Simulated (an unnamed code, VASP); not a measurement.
## One calculation of BiTe, two programs

```
Bi Te
1.0
     5.35938    0.00000    0.00000
    -2.67969    4.64136    0.00000
     0.00000    0.00000    6.90157
Bi Te
2 2
Direct
  0.33333 0.66667 0.43588
  0.66667 0.33333 0.93588
  0.33333 0.66667 0.93912
  0.66667 0.33333 0.43912
```

Change from the starting cell: species swapped into the CdTe type (P6_3mc, No. 186).

Alike in both runs: functional PBE; k mesh 6 × 6 × 2; occupations gaussian, width 0.1 eV; no spin polarisation.

The unnamed code relaxed the structure, and its values are those at the end. VASP's run is a single point on that final structure, the one shown.

|  | VASP | unnamed code |
| --- | --- | --- |
| version | VASP 6.6.1 | unnamed code |
| potentials or method | VASP PAW PBE potentials, release 64 (Bi_d, Te) | scalar-relativistic, plane waves, PAW |
| plane-wave cutoff (eV) | 520 | 420 |
| valence electrons in the cell | 42 | 62 |

```tsv
	VASP	unnamed code	unnamed code less VASP
gap on the k mesh at the Fermi level (eV)	none	none	-
pressure (GPa)	-0.3	-0.3	+0.05
rms of the force components (eV/Å)	0.005	0.004	-0.0001
```

A gap of «none» marks a metal or a gap that the smearing closes. VASP's potentials hold 42 valence electrons a cell and the unnamed code's 62, so a difference there can come from the potentials and not from the codes.

The k mesh is coarse, so the values compare programs but aren't converged. Spin-orbit coupling is off throughout.

Cost of the runs:

- unnamed code: 43 s of wall time on 1 thread of an Intel Xeon Platinum 8488C (Sapphire Rapids), started by `dft run input.yaml --threads 1 --pin off --max-ram 2560MiB --backend cpu --events-out ev --progress --plain --runs-dir out`.

Each run was timed once on a shared host, so it is rough. The unnamed code's time covers its whole relaxation, of 9 steps. The unnamed code was a development build.
